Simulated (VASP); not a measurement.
As, a slab with vacuum:

```
CELL_PARAMETERS angstrom
3.64640 0.00000 0.00000
-1.82320 3.15787 0.00000
0.00000 0.00000 26.41564
ATOMIC_POSITIONS crystal
As 0.33333 0.66667 0.32096
As 0.66667 0.33333 0.37211
```

This cell differs from its parent crystal: strain +2.0%.

Base run:

| Quantity | Value |
| --- | --- |
| Program | VASP 6.6.1 |
| Functional | r2SCAN |
| Potentials or basis | VASP PAW PBE potentials, release 64 (As) |
| Cutoff | 440 eV |
| k mesh | 12 × 12 × 1 |
| Occupations | gaussian, width 0.01 eV |
| Spin | no spin polarisation |

Its results: band gap on the k mesh 2.10 eV (least direct gap 2.27 eV); largest force 0.063 eV/Å.

Q: The run is repeated on the same cell with these changes: functional from r2SCAN to PBE; cutoff from 440 eV to 520 eV; occupations from gaussian, width 0.01 eV to fermi-dirac, width 0.02 eV. What comes out?

A: Band gap on the k mesh 1.82 eV (least direct gap 1.87 eV); largest force 0.447 eV/Å.

Caveats: the PAW data sets were made with another functional, which shifts forces and pressure a little (at least some runs).

A k mesh can miss the band edges.

Wall times with 2 atoms in the input: PBE single point, 56 s on one MPI rank of Intel Xeon 6975P-C (Granite Rapids); r2SCAN single point, 8.7 min on one MPI rank of Intel Xeon 8481C. Launch command: `mpirun -np 1 vasp_std > vasp.out`. Each time covers all that its run computed. The hosts were shared with other jobs.
